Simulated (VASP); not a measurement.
# HfMo2As4 (P6/mmm) in VASP: single point with PBE

Aim: the single point of HfMo2As4 with PBE.

Program: VASP 6.6.1. These are calculated values, not measurements. Logs are shortened: lines on timing, memory, paths and dates and some standing lists are left out, and cuts for length are marked.

## 1. The cell of the first run

It takes space group P6/mmm (No. 191, hexagonal). The conventional cell has a = 4.755 Å, b = 4.755 Å, c = 7.635 Å, α = 90.00°, β = 90.00°, γ = 120.00°. Within 3.6 Å of Hf (site symmetry 6/mmm) lie 2 Mo at 2.72 Å and 6 As at 2.75 Å. Mo (site symmetry 6mm) has 1 Mo at 2.19 Å and 1 Hf at 2.72 Å and 6 As at 2.96 Å within 3.0 Å. As (site symmetry -6m2) has 3 As at 2.75 Å and 3 Hf at 2.75 Å within 3.6 Å. As (site symmetry -6m2) has 3 As at 2.75 Å and 6 Mo at 2.96 Å within 3.6 Å.

The cell was generated, and may not be a known phase.

## 2. Single point, PBE

File INCAR:

```
PREC = Accurate ; ENCUT = 500
EDIFF = 1E-6 ; ISMEAR = 0
SIGMA = 0.2 ; LREAL = F
LASPH = T ; NELM = 120
ALGO = Normal ; ISIF = 2
LWAVE = F ; LCHARG = T
GGA = PE ; LELF = T
LVHAR = T ; NBANDS = 38
GGA_COMPAT = F
```

File KPOINTS:

```
Automatic mesh
0
Gamma
  4 4 2
```

File POSCAR:

```
HfMo2As4
1.0
    4.7552355247      0.0000000000      0.0000000000
   -2.3776177624      4.1181547654      0.0000000000
    0.0000000000      0.0000000000      7.6349200587
Hf Mo As
1 2 4
Direct
    0.0000000000      0.0000000000      0.0000000000
    0.0000000000      0.0000000000      0.6434646431
    0.0000000000      0.0000000000      0.3565353569
    0.3333333333      0.6666666667      0.0000000000
    0.6666666667      0.3333333333      0.0000000000
    0.3333333333      0.6666666667      0.5000000000
    0.6666666667      0.3333333333      0.5000000000
```

Potentials or basis: VASP PAW PBE potentials, release 64 (Hf_pv, Mo_sv, As).

Launch:

```bash
cat potpaw_PBE.64/Hf_pv/POTCAR potpaw_PBE.64/Mo_sv/POTCAR potpaw_PBE.64/As/POTCAR > POTCAR
mpirun -np 1 vasp_std > vasp.out
```

OUTCAR:

```text
PREC = Accurate
   ENCUT = 500
   EDIFF = 1E-6
   ISMEAR = 0
   LREAL = F
   LASPH = T
   NELM = 120
   ISIF = 2
   GGA = PE

 ion  position               nearest neighbor table
   1  0.000  0.000  0.000-   2 2.72   3 2.72   4 2.75   5 2.75   5 2.75   4 2.75   5 2.75   4 2.75

   2  0.000  0.000  0.643-   3 2.19   1 2.72   6 2.96   7 2.96   7 2.96   6 2.96   7 2.96   6 2.96

   3  0.000  0.000  0.357-   2 2.19   1 2.72   6 2.96   7 2.96   7 2.96   6 2.96   7 2.96   6 2.96

   4  0.333  0.667  0.000-   5 2.75   1 2.75   5 2.75   1 2.75   1 2.75   5 2.75
   5  0.667  0.333  0.000-   4 2.75   1 2.75   4 2.75   1 2.75   1 2.75   4 2.75
   6  0.333  0.667  0.500-   7 2.75   7 2.75   7 2.75   2 2.96   3 2.96   3 2.96   2 2.96   3 2.96
                             2 2.96
   7  0.667  0.333  0.500-   6 2.75   6 2.75   6 2.75   2 2.96   3 2.96   2 2.96   3 2.96   2 2.96
                             3 2.96

  LATTYP: Found a hexagonal cell.
 ALAT       =     4.7552355247
 C/A-ratio  =     1.6055818937

  Lattice vectors:

 A1 = (   4.7552355247,   0.0000000000,   0.0000000000)
 A2 = (  -2.3776177624,   4.1181547654,   0.0000000000)
 A3 = (   0.0000000000,   0.0000000000,   7.6349200587)

Analysis of symmetry for initial positions (statically):
=====================================================================
 Subroutine PRICEL returns:
 Original cell was already a primitive cell.

 Routine SETGRP: Setting up the symmetry group for a
 hexagonal supercell.

 Subroutine GETGRP returns: Found 24 space group operations
 (whereof 24 operations were pure point group operations)
 out of a pool of 24 trial point group operations.

The static configuration has the point symmetry D_6h.

Analysis of symmetry for dynamics (positions and initial velocities):
=====================================================================
 Subroutine PRICEL returns:
 Original cell was already a primitive cell.

 Routine SETGRP: Setting up the symmetry group for a
 hexagonal supercell.

 Subroutine GETGRP returns: Found 24 space group operations
 (whereof 24 operations were pure point group operations)
 out of a pool of 24 trial point group operations.

The dynamic configuration has the point symmetry D_6h.

 Subroutine INISYM returns: Found 24 space group operations
 (whereof 24 operations are pure point group operations),
 and found     1 'primitive' translations

----------------------------------------------------------------------------------------

                                     Primitive cell

  volume of cell :     149.5131

  direct lattice vectors                    reciprocal lattice vectors
     4.755235525  0.000000000  0.000000000     0.210294526  0.121413601  0.000000000
    -2.377617762  4.118154765  0.000000000     0.000000000  0.242827202  0.000000000
     0.000000000  0.000000000  7.634920059     0.000000000  0.000000000  0.130977141

  length of vectors
     4.755235525  4.755235525  7.634920059     0.242827202  0.242827202  0.130977141

  position of ions in fractional coordinates (direct lattice)
     0.000000000  0.000000000  0.000000000
     0.000000000  0.000000000  0.643464643
     0.000000000  0.000000000  0.356535357
     0.333333333  0.666666667  0.000000000
     0.666666667  0.333333333  0.000000000
     0.333333333  0.666666667  0.500000000
     0.666666667  0.333333333  0.500000000

  ion indices of the primitive-cell ions
   primitive index   ion index
                 1           1
                 2           2
                 3           3
                 4           4
                 5           5
                 6           6
                 7           7

----------------------------------------------------------------------------------------

 KPOINTS: Automatic mesh

Automatic generation of k-mesh.
 Grid dimensions read from file:
 generate k-points for:    4    4    2

 Generating k-lattice:

  Cartesian coordinates                     Fractional coordinates (reciprocal lattice)
     0.052573631  0.030353400  0.000000000     0.250000000  0.000000000  0.000000000
     0.000000000  0.060706801  0.000000000     0.000000000  0.250000000  0.000000000
     0.000000000  0.000000000  0.065488570     0.000000000  0.000000000  0.500000000

  Length of vectors
     0.060706801  0.060706801  0.065488570

  Shift w.r.t. Gamma in fractional coordinates (k-lattice)
     0.000000000  0.000000000  0.000000000

 Subroutine IBZKPT returns following result:
 ===========================================

 Found      8 irreducible k-points:

 Following reciprocal coordinates:
            Coordinates               Weight
  0.000000  0.000000  0.000000      1.000000
  0.250000  0.000000  0.000000      6.000000
  0.500000  0.000000  0.000000      3.000000
  0.250000  0.250000  0.000000      6.000000
  0.000000  0.000000  0.500000      1.000000
  0.250000  0.000000  0.500000      6.000000
  0.500000  0.000000  0.500000      3.000000
  0.250000  0.250000  0.500000      6.000000
   k-points           NKPTS =      8   k-points in BZ     NKDIM =      8   number of bands    NBANDS=     38
   number of dos      NEDOS =    301   number of ions     NIONS =      7
   total plane-waves  NPLWV =  72576
   dimension x,y,z NGX =    36 NGY =   36 NGZ =   56
   dimension x,y,z NGXF=    72 NGYF=   72 NGZF=  112
   ions per type =               1   2   4
   NGX,Y,Z   is equivalent  to a cutoff of  12.59, 12.59, 12.19 a.u.
   NGXF,Y,Z  is equivalent  to a cutoff of  25.17, 25.17, 24.39 a.u.
 SYSTEM =  unknown system
   PREC   = accura    normal or accurate (medium, high low for compatibility)
   ISTART =      0    job   : 0-new  1-cont  2-samecut
   ICHARG =      2    charge: 1-file 2-atom 10-const
   ISPIN  =      1    spin polarized calculation?
   LNONCOLLINEAR =      F non collinear calculations
   LSORBIT =      F    spin-orbit coupling
   LASPH  =      T    aspherical Exc in radial PAW
   ENCUT  =  500.0 eV  36.75 Ry    6.06 a.u.   8.67  8.67 13.92*2*pi/ulx,y,z
   NELM   =    120;   NELMIN=  2; NELMDL= -5     # of ELM steps
   EDIFF  = 0.1E-05   stopping-criterion for ELM
   LREAL  =      F    real-space projection
   EDIFFG = 0.1E-04   stopping-criterion for IOM
   NSW    =      0    number of steps for IOM
   IBRION =     -1    ionic relax: 0-MD 1-quasi-New 2-CG
   NFREE  =      0    steps in history (QN), initial steepest desc. (CG)
   ISIF   =      2    stress and relaxation
   ISYM   =      2    0-nonsym 1-usesym 2-fastsym
   POTIM  = 0.5000    time-step for ionic-motion
   TEBEG  =    0.0;   TEEND  =   0.0 temperature during run
   PSTRESS=    0.0 pullay stress
   NELECT =      58.0000    total number of electrons
   NUPDOWN=      -1.0000    fix difference up-down
   EMIN   =  10.00;   EMAX   =-10.00  energy-range for DOS
   EFERMI =   0.00;   METHOD = LEGACY
   ISMEAR =     0;   SIGMA  =   0.20  broadening in eV -4-tet -1-fermi 0-gaus
   EFERMI_NEDOS =   21; number of points for ismear=-14 and -15
   IALGO  =     38    algorithm
   IMIX   =      4    mixing-type and parameters
     AMIX     =   0.40;   BMIX     =  1.00
     AMIX_MAG =   1.60;   BMIX_MAG =  1.00
  volume/ion in A,a.u.               =      21.36       144.14
  Fermi-wavevector in a.u.,A,eV,Ry     =   1.193964  2.256264 19.395774  1.425549
  Thomas-Fermi vector in A             =   2.329965
   LORBIT       =      0    0 simple, 1 ext, 2 COOP (PROOUT), +10 PAW based schemes
   GGA     = PE    functional components
   LHFCALC =     F    Hartree Fock is set to
   AEXX    =    0.0000 exact exchange contribution
   IVDW    =     0    specifies the selected vdW correction
   LEPSILON=     F    determine dielectric tensor
   LRPA    =     F    only Hartree local field effects (RPA)
 non-spin polarized calculation
 Gauss-broadening in eV      SIGMA  =   0.20
  energy-cutoff  :      500.00
  volume of cell :      149.51
 maximum number of plane-waves:      3828
 NGX is ok and might be reduce to    36

 number of electron      57.9999994 magnetization

 Free energy of the ion-electron system (eV)
  ---------------------------------------------------
  ext. energy  EPLUGINS =         0.00000000
  ---------------------------------------------------
  free energy    TOTEN  =       -46.09257291 eV

  energy without entropy =      -45.97611989  energy(sigma->0) =      -46.03434640

 E-fermi :   5.9571     XC(G=0): -10.5901

 val. band max:        5.9506487457   @ k =   0.5000   0.0000   0.0000
 cond. band min:       5.9984497010   @ k =   0.0000   0.0000   0.5000
 fundamental gap:      0.0478009554
 Fermi energy:         5.9571478208

 k-point     1 :       0.0000    0.0000    0.0000
  band No.  band energies     occupation
      1     -55.2991      2.00000
      2     -54.7790      2.00000
      3     -30.5081      2.00000
      4     -29.3413      2.00000
      5     -29.3413      2.00000
      6     -28.9616      2.00000
[... 30 lines left out ...]
     37       8.5134      0.00000
     38       9.2498      0.00000

 k-point     2 :       0.2500    0.0000    0.0000
  band No.  band energies     occupation
      1     -55.2990      2.00000
      2     -54.7789      2.00000
      3     -30.5078      2.00000
      4     -29.3441      2.00000
      5     -29.3420      2.00000
      6     -28.9629      2.00000
[... 30 lines left out ...]
     37       8.8335      0.00000
     38       9.4343      0.00000

 k-point     3 :       0.5000    0.0000    0.0000
  band No.  band energies     occupation
      1     -55.2990      2.00000
      2     -54.7789      2.00000
      3     -30.5075      2.00000
      4     -29.3469      2.00000
      5     -29.3427      2.00000
      6     -28.9642      2.00000
[... 30 lines left out ...]
     37       8.5845      0.00000
[... 125 lines left out ...]
 k-point     7 :       0.5000    0.0000    0.5000
  band No.  band energies     occupation
      1     -55.2992      2.00000
      2     -54.7787      2.00000
      3     -30.5245      2.00000
      4     -29.3466      2.00000
      5     -29.3424      2.00000
      6     -28.9645      2.00000
[... 30 lines left out ...]
     37       8.3665      0.00000
     38       9.1909      0.00000

 k-point     8 :       0.2500    0.2500    0.5000
  band No.  band energies     occupation
      1     -55.2992      2.00000
      2     -54.7787      2.00000
      3     -30.5245      2.00000
      4     -29.3456      2.00000
      5     -29.3435      2.00000
      6     -28.9640      2.00000
[... 30 lines left out ...]
     37       8.1346      0.00000
     38       8.4922      0.00000

------------------------ aborting loop because EDIFF is reached ----------------------------------------

  FORCE on cell =-STRESS in cart. coord.  units (eV):
  Direction    XX          YY          ZZ          XY          YZ          ZX
  --------------------------------------------------------------------------------------
  -------------------------------------------------------------------------------------
  Total       -0.3113027     -0.3113027      0.1736969      0.0000000      0.0000000      0.0000000
  in kB       -3.3359096     -3.3359096      1.8613301      0.0000000      0.0000000      0.0000000
  external PRESSURE =      -1.6034964 kB  Pullay stress =       0.0000000 kB

 VOLUME and BASIS-vectors are now :
 -----------------------------------------------------------------------------
  energy-cutoff  :      500.00
  volume of cell :      149.51
      direct lattice vectors                 reciprocal lattice vectors
     4.755235525  0.000000000  0.000000000     0.210294526  0.121413601  0.000000000
    -2.377617762  4.118154765  0.000000000     0.000000000  0.242827202  0.000000000
     0.000000000  0.000000000  7.634920059     0.000000000  0.000000000  0.130977141

 POSITION                                       TOTAL-FORCE (eV/Angst)
 -----------------------------------------------------------------------------------
      0.00000      0.00000      0.00000         0.000000      0.000000     -0.000000
      0.00000      0.00000      4.91280        -0.000000     -0.000000      0.188381
      0.00000      0.00000      2.72212         0.000000      0.000000     -0.188381
     -0.00000      2.74544      0.00000        -0.000000     -0.000000     -0.000000
      2.37762      1.37272      0.00000         0.000000      0.000000     -0.000000
     -0.00000      2.74544      3.81746        -0.000000      0.000000     -0.000000
      2.37762      1.37272      3.81746         0.000000     -0.000000      0.000000
 -----------------------------------------------------------------------------------
    total drift:                                0.000000     -0.000000     -0.000000

  FREE ENERGIE OF THE ION-ELECTRON SYSTEM (eV)
  ---------------------------------------------------
  free  energy   TOTEN  =       -46.0925729058 eV

  energy  without entropy=      -45.9761198877  energy(sigma->0) =      -46.03434640
```

Run time: 61 s. Hardware: 1 thread of Intel Xeon 8481C, shared host; peak memory 0.27 GiB.

Results:

| Property | Result |
| --- | --- |
| Free energy | -46.0926 eV |
| Pressure | -0.2 GPa |
| Largest force | 0.188 eV/Å |
| Band gap on the k mesh | zero (bands 29 and 30 overlap by 0.33 eV) |

Forces in eV/Å, atoms in the order of the input:
```
Hf   0.000  0.000  0.000
Mo   0.000  0.000  0.188
Mo   0.000  0.000 -0.188
As   0.000  0.000  0.000
As   0.000  0.000  0.000
As   0.000  0.000  0.000
As   0.000  0.000  0.000
```

Caveat: the k points lie up to 0.41 Å⁻¹ apart; spin-orbit coupling is left out, which moves the levels of the heavy elements.

The gap in the log of VASP goes by the Fermi energy; the results here count the filled bands.